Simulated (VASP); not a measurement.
Set up this calculation in VASP 6.6.1, as the native input.

```
Task                   : single point
Functional             : PBE
Potentials or basis    : VASP PAW PBE potentials, release 64 (Sc_sv, Ru_pv)
Cutoff                 : 500 eV
k mesh                 : 12 × 12 × 12
Occupations            : gaussian, width 0.1 eV
Spin                   : no spin polarisation
Dipole correction      : no
Further INCAR settings : ALGO = Normal; EDIFF = 1e-06; NBANDS = 34
```

The structure of ScRu3 lies in POSCAR:

```
ScRu3
1.0
    3.9262662306      0.0000000000      0.0000000000
    0.0000000000      3.9262662306      0.0000000000
    0.0000000000      0.0000000000      3.9262662306
Sc Ru
1 3
Direct
    0.0000000000      0.0000000000      0.0000000000
    0.0000000000      0.5000000000      0.5000000000
    0.5000000000      0.0000000000      0.5000000000
    0.5000000000      0.5000000000      0.0000000000
```

One way to write it, as run:

INCAR

```
ALGO     = Normal         # electronic algorithm
EDIFF    = 1E-6           # SCF threshold, eV
ENCUT    = 500            # plane-wave cutoff, eV
GGA      = PE             # functional
GGA_COMPAT= False        
ISIF     = 2              # what is computed and relaxed
ISMEAR   = 0              # smearing method
LASPH    = True           # aspherical terms in the spheres
LCHARG   = True           # write CHGCAR
LELF     = True           # ELF
LREAL    = False          # projectors in reciprocal space
LVHAR    = True         
LWAVE    = False          # write WAVECAR
NBANDS   = 34             # bands
NELM     = 120            # most SCF steps
PREC     = Accurate       # precision mode
SIGMA    = 0.1            # smearing width, eV
```

KPOINTS

```
k-points
0
Gamma
  12 12 12
```

Potentials or basis: VASP PAW PBE potentials, release 64 (Sc_sv, Ru_pv).

Command:

```bash
$ cat potpaw_PBE.64/Sc_sv/POTCAR potpaw_PBE.64/Ru_pv/POTCAR > POTCAR
$ mpirun -np 1 vasp_std > vasp.out
```

It gave:

```json
{
 "Pressure": "0.2 GPa",
 "Band gap on the k mesh": "zero (an odd number of electrons rules out a gap without spin polarisation)"
}
```

Run time: 2.9 min on 1 thread of Intel Xeon 8259CL (shared host), peak memory 0.27 GiB.
